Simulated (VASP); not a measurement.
# BaTiO3 (Pm-3m) in VASP: a series of runs

BaTiO3 is run at these levels: PBE; tasks: single point.

Everything below comes from runs of VASP 6.6.1. Logs are shortened: lines on timing, memory, paths and dates and some standing lists are left out, and cuts for length are marked.

### 1 The cell of the first run

The structure is cubic, space group Pm-3m (No. 221). The conventional cell has a = 4.019 Å, b = 4.019 Å, c = 4.019 Å, α = 90.00°, β = 90.00°, γ = 90.00°. Within 3.7 Å of Ba (site symmetry m-3m) lie 12 O at 2.84 Å and 8 Ti at 3.48 Å. Within 2.7 Å of Ti (site symmetry m-3m) lie 6 O at 2.01 Å. O (site symmetry 4/mmm) has 2 Ti at 2.01 Å within 2.7 Å.

### 2 Single point, PBE

Contents of INCAR:

```
PREC = Accurate ; ENCUT = 600
EDIFF = 1E-6 ; ISMEAR = 0
SIGMA = 0.02 ; LREAL = False
LASPH = True ; NELM = 120
ALGO = Normal ; ISIF = 2
LWAVE = False ; LCHARG = True
GGA = PE ; LELF = True
LVHAR = True ; NBANDS = 28
GGA_COMPAT = False
```

Contents of KPOINTS:

```
Automatic mesh
0
Gamma
  8 8 8
```

Contents of POSCAR:

```
BaTiO3
1.0
    4.0194532096      0.0000000000      0.0000000000
    0.0000000000      4.0194532096      0.0000000000
    0.0000000000      0.0000000000      4.0194532096
Ba Ti O
1 1 3
Direct
    0.0000000000      0.0000000000      0.0000000000
    0.5000000000      0.5000000000      0.5000000000
    0.5000000000      0.5000000000      0.0000000000
    0.0000000000      0.5000000000      0.5000000000
    0.5000000000      0.0000000000      0.5000000000
```

Potentials or basis: VASP PAW PBE potentials, release 64 (Ba_sv, Ti_sv, O).

The run is started by

```
$ cat potpaw_PBE.64/Ba_sv/POTCAR potpaw_PBE.64/Ti_sv/POTCAR potpaw_PBE.64/O/POTCAR > POTCAR
$ mpirun -np 1 vasp_std > vasp.out
```

OUTCAR:

```text
PREC = Accurate
   ENCUT = 600
   EDIFF = 1E-6
   ISMEAR = 0
   LREAL = False
   LASPH = True
   NELM = 120
   ISIF = 2
   GGA = PE

 ion  position               nearest neighbor table
   1  0.000  0.000  0.000-   3 2.84   4 2.84   5 2.84   4 2.84   5 2.84   3 2.84   4 2.84   4 2.84
                             3 2.84   5 2.84   5 2.84   3 2.84   2 3.48   2 3.48   2 3.48   2 3.48
   2  0.500  0.500  0.500-   3 2.01   4 2.01   5 2.01   3 2.01   5 2.01   4 2.01   1 3.48   1 3.48
                             1 3.48   1 3.48   1 3.48   1 3.48   1 3.48   1 3.48
   3  0.500  0.500  0.000-   2 2.01   2 2.01   1 2.84   1 2.84   1 2.84   1 2.84
   4  0.000  0.500  0.500-   2 2.01   2 2.01   1 2.84   1 2.84   1 2.84   1 2.84
   5  0.500  0.000  0.500-   2 2.01   2 2.01   1 2.84   1 2.84   1 2.84   1 2.84

  LATTYP: Found a simple cubic cell.
 ALAT       =     4.0194532096

  Lattice vectors:

 A1 = (   4.0194532096,   0.0000000000,   0.0000000000)
 A2 = (   0.0000000000,   4.0194532096,   0.0000000000)
 A3 = (   0.0000000000,   0.0000000000,   4.0194532096)

Analysis of symmetry for initial positions (statically):
=====================================================================
 Subroutine PRICEL returns:
 Original cell was already a primitive cell.

 Routine SETGRP: Setting up the symmetry group for a
 simple cubic supercell.

 Subroutine GETGRP returns: Found 48 space group operations
 (whereof 48 operations were pure point group operations)
 out of a pool of 48 trial point group operations.

The static configuration has the point symmetry O_h .

Analysis of symmetry for dynamics (positions and initial velocities):
=====================================================================
 Subroutine PRICEL returns:
 Original cell was already a primitive cell.

 Routine SETGRP: Setting up the symmetry group for a
 simple cubic supercell.

 Subroutine GETGRP returns: Found 48 space group operations
 (whereof 48 operations were pure point group operations)
 out of a pool of 48 trial point group operations.

The dynamic configuration has the point symmetry O_h .

 Subroutine INISYM returns: Found 48 space group operations
 (whereof 48 operations are pure point group operations),
 and found     1 'primitive' translations

----------------------------------------------------------------------------------------

                                     Primitive cell

  volume of cell :      64.9383

  direct lattice vectors                    reciprocal lattice vectors
     4.019453210  0.000000000  0.000000000     0.248790059  0.000000000  0.000000000
     0.000000000  4.019453210  0.000000000     0.000000000  0.248790059  0.000000000
     0.000000000  0.000000000  4.019453210     0.000000000  0.000000000  0.248790059
[... 96 lines left out ...]
   ISIF   =      2    stress and relaxation
   ISYM   =      2    0-nonsym 1-usesym 2-fastsym
   POTIM  = 0.5000    time-step for ionic-motion
   TEBEG  =    0.0;   TEEND  =   0.0 temperature during run
   PSTRESS=    0.0 pullay stress
   NELECT =      40.0000    total number of electrons
   NUPDOWN=      -1.0000    fix difference up-down
   EMIN   =  10.00;   EMAX   =-10.00  energy-range for DOS
   EFERMI =   0.00;   METHOD = LEGACY
   ISMEAR =     0;   SIGMA  =   0.02  broadening in eV -4-tet -1-fermi 0-gaus
   EFERMI_NEDOS =   21; number of points for ismear=-14 and -15
   IALGO  =     38    algorithm
   IMIX   =      4    mixing-type and parameters
     AMIX     =   0.40;   BMIX     =  1.00
     AMIX_MAG =   1.60;   BMIX_MAG =  1.00
  volume/ion in A,a.u.               =      12.99        87.65
  Fermi-wavevector in a.u.,A,eV,Ry     =   1.392925  2.632247 26.398583  1.940241
  Thomas-Fermi vector in A             =   2.516621
   LORBIT       =      0    0 simple, 1 ext, 2 COOP (PROOUT), +10 PAW based schemes
   GGA     = PE    functional components
   LHFCALC =     F    Hartree Fock is set to
   AEXX    =    0.0000 exact exchange contribution
   IVDW    =     0    specifies the selected vdW correction
   LEPSILON=     F    determine dielectric tensor
   LRPA    =     F    only Hartree local field effects (RPA)
 non-spin polarized calculation
 Gauss-broadening in eV      SIGMA  =   0.02
  energy-cutoff  :      600.00
  volume of cell :       64.94
 maximum number of plane-waves:      2216
   NGX = 17   NGY = 17   NGZ = 17

 number of electron      40.0000005 magnetization

 Free energy of the ion-electron system (eV)
  ---------------------------------------------------
  ext. energy  EPLUGINS =         0.00000000
  ---------------------------------------------------
  free energy    TOTEN  =       -39.98849550 eV

  energy without entropy =      -39.98849550  energy(sigma->0) =      -39.98849550

 E-fermi :   3.9795     XC(G=0): -11.1931

 val. band max:        3.7350273650   @ k =   0.5000   0.5000   0.5000
 cond. band min:       5.4552428873   @ k =   0.0000   0.0000   0.0000
 fundamental gap:      1.7202155223
 Fermi energy:         3.9794678902

 k-point     1 :       0.0000    0.0000    0.0000
  band No.  band energies     occupation
      1     -52.9558      2.00000
      2     -29.1603      2.00000
      3     -29.1603      2.00000
      4     -29.1603      2.00000
      5     -21.1069      2.00000
      6     -13.1290      2.00000
[... 733 lines left out ...]
     27      11.8656      0.00000
     28      12.6595      0.00000

 [... further k-points ...]

------------------------ aborting loop because EDIFF is reached ----------------------------------------

  FORCE on cell =-STRESS in cart. coord.  units (eV):
  Direction    XX          YY          ZZ          XY          YZ          ZX
  --------------------------------------------------------------------------------------
  -------------------------------------------------------------------------------------
  Total        0.6182957      0.6182957      0.6182957     -0.0000000      0.0000000     -0.0000000
  in kB       15.2547770     15.2547770     15.2547770     -0.0000000      0.0000000     -0.0000000
  external PRESSURE =      15.2547770 kB  Pullay stress =       0.0000000 kB

 VOLUME and BASIS-vectors are now :
 -----------------------------------------------------------------------------
  energy-cutoff  :      600.00
  volume of cell :       64.94
      direct lattice vectors                 reciprocal lattice vectors
     4.019453210  0.000000000  0.000000000     0.248790059  0.000000000  0.000000000
     0.000000000  4.019453210  0.000000000     0.000000000  0.248790059  0.000000000
     0.000000000  0.000000000  4.019453210     0.000000000  0.000000000  0.248790059

 POSITION                                       TOTAL-FORCE (eV/Angst)
 -----------------------------------------------------------------------------------
      0.00000      0.00000      0.00000         0.000000      0.000000      0.000000
      2.00973      2.00973      2.00973         0.000000      0.000000      0.000000
      2.00973      2.00973      0.00000         0.000000      0.000000      0.000000
      0.00000      2.00973      2.00973         0.000000      0.000000      0.000000
      2.00973      0.00000      2.00973         0.000000      0.000000      0.000000
 -----------------------------------------------------------------------------------
    total drift:                                0.000000     -0.000000     -0.000000

  FREE ENERGIE OF THE ION-ELECTRON SYSTEM (eV)
  ---------------------------------------------------
  free  energy   TOTEN  =       -39.9884955025 eV

  energy  without entropy=      -39.9884955025  energy(sigma->0) =      -39.98849550
```

stdout:

```text
POSCAR found type information on POSCAR BaTiO
 POSCAR found :  3 types and       5 ions
 scaLAPACK will be used
 LDA part: xc-table for (Slater+PW92), standard interpolation
 POSCAR, INCAR and KPOINTS ok, starting setup
 FFT: planning ... GRIDC
 FFT: planning ... GRID_SOFT
 FFT: planning ... GRID
 WAVECAR not read
 entering main loop
```

It took 1.7 min on 1 thread of Intel Xeon 8481C, shared host; peak memory 0.23 GiB.

Results:

```yaml
Free_energy: -39.9885 eV
Pressure: 1.5 GPa
Band_gap_on_the_k_mesh: 1.72 eV (least direct gap 1.88 eV)
```

Caveat: spin-orbit coupling is left out, which moves the levels of the heavy elements. A k mesh can miss the band edges.

### 3 Single point, PBE

Contents of INCAR:

```
SYSTEM = BaTiO3
PREC = Accurate ; ENCUT = 600
EDIFF = 1E-6 ; ISMEAR = 0
SIGMA = 0.02 ; LREAL = .FALSE.
LASPH = .TRUE. ; NELM = 120
ALGO = Normal ; ISIF = 2
LWAVE = .FALSE. ; LCHARG = .FALSE.
GGA = PE ; NBANDS = 28
GGA_COMPAT = .FALSE.
```

Contents of KPOINTS:

```
regular mesh
0
G
  8 8 8
  0 0 0
```

POSCAR is that of step 2.

Potentials or basis: VASP PAW PBE potentials, release 64 (Ba_sv, Ti_sv, O).

The run is started by

```
$ cat potpaw_PBE.64/Ba_sv/POTCAR potpaw_PBE.64/Ti_sv/POTCAR potpaw_PBE.64/O/POTCAR > POTCAR
$ mpirun -np 1 vasp_std > vasp.out
```

Run time: 93 s. Hardware: 1 thread of Intel Xeon 8481C, shared host; peak memory 0.23 GiB.

The run converged. Its results:

```
Free energy            : -39.9885 eV
Pressure               : 1.5 GPa
Band gap on the k mesh : 1.72 eV (least direct gap 1.88 eV)
```

Levels at points of the mesh, in eV from the valence-band top:
| k point | band 16 | band 17 | band 18 | band 19 | band 20 | band 21 | band 22 | band 23 | band 24 | band 25 |
| --- | --- | --- | --- | --- | --- | --- | --- | --- | --- | --- |
| (0.00, 0.00, 0.00) | -1.07 | -1.07 | -0.16 | -0.16 | -0.16 | 1.72 | 1.72 | 1.72 | 3.82 | 3.82 |
| (0.50, 0.00, 0.00) | -1.88 | -1.81 | -1.81 | -0.71 | -0.71 | 1.87 | 3.42 | 3.42 | 3.82 | 5.80 |
| (0.50, 0.50, 0.00) | -2.65 | -1.72 | -0.88 | -0.88 | -0.09 | 3.43 | 3.43 | 3.84 | 4.65 | 7.53 |
| (0.50, 0.50, 0.50) | -2.41 | -2.41 | 0.00 | 0.00 | 0.00 | 4.08 | 4.08 | 4.08 | 6.67 | 6.67 |

Caveat: spin-orbit coupling is left out, which moves the levels of the heavy elements.
